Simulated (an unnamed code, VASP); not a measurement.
# One calculation of MgSiN, two programs

```
Mg Si N
1.0
     2.96446    0.00000    0.00000
     0.00000    3.81183    0.00000
     0.00000    0.00000    8.48080
Mg Si N
2 2 2
Direct
  0.50000 0.50000 0.87567
  0.00000 0.00000 0.12433
  0.00000 0.50000 0.58378
  0.50000 0.00000 0.41622
  0.50000 0.50000 0.45757
  0.00000 0.00000 0.54243
```

Change from the starting cell: species swapped into the TiBrO type (Pmmn, No. 59).

Alike in both runs: task relaxation of cell and atoms; functional PBE; k mesh 12 × 10 × 6; occupations gaussian, width 0.1 eV; no spin polarisation.

```csv
,VASP,unnamed code
version,VASP 6.6.1,unnamed code
potentials or method,"VASP PAW PBE potentials, release 64 (Mg, Si, N)","scalar-relativistic, plane waves, PAW"
plane-wave cutoff (eV),600,420
valence electrons in the cell,22,38
```

|  | VASP | unnamed code | unnamed code less VASP |
| --- | --- | --- | --- |
| gap on the k mesh at the Fermi level, each at its own relaxed structure (eV) | none | none | - |
| relaxed volume (Å³/atom) | 16.05 | 16.08 | +0.035 |
| relaxed length of the cell vector where the two differ most in proportion (Å) | 8.529 | 8.543 | +0.0141 |

A gap of «none» marks a metal or a gap that the smearing closes. VASP's potentials hold 22 valence electrons a cell and the unnamed code's 38, so a difference there can come from the potentials and not from the codes.

Time and hardware:

- unnamed code: 47 s of wall time on 1 thread of an Intel Xeon 6975P-C (Granite Rapids), started by `dft run input.yaml --threads 1 --pin off --max-ram 2560MiB --backend cpu --events-out ev --progress --plain --runs-dir out`.

Each run was timed once on a shared host, so it is rough. The unnamed code's time covers its whole relaxation, of 4 steps. The unnamed code was a development build. These times show the scale of the cost.
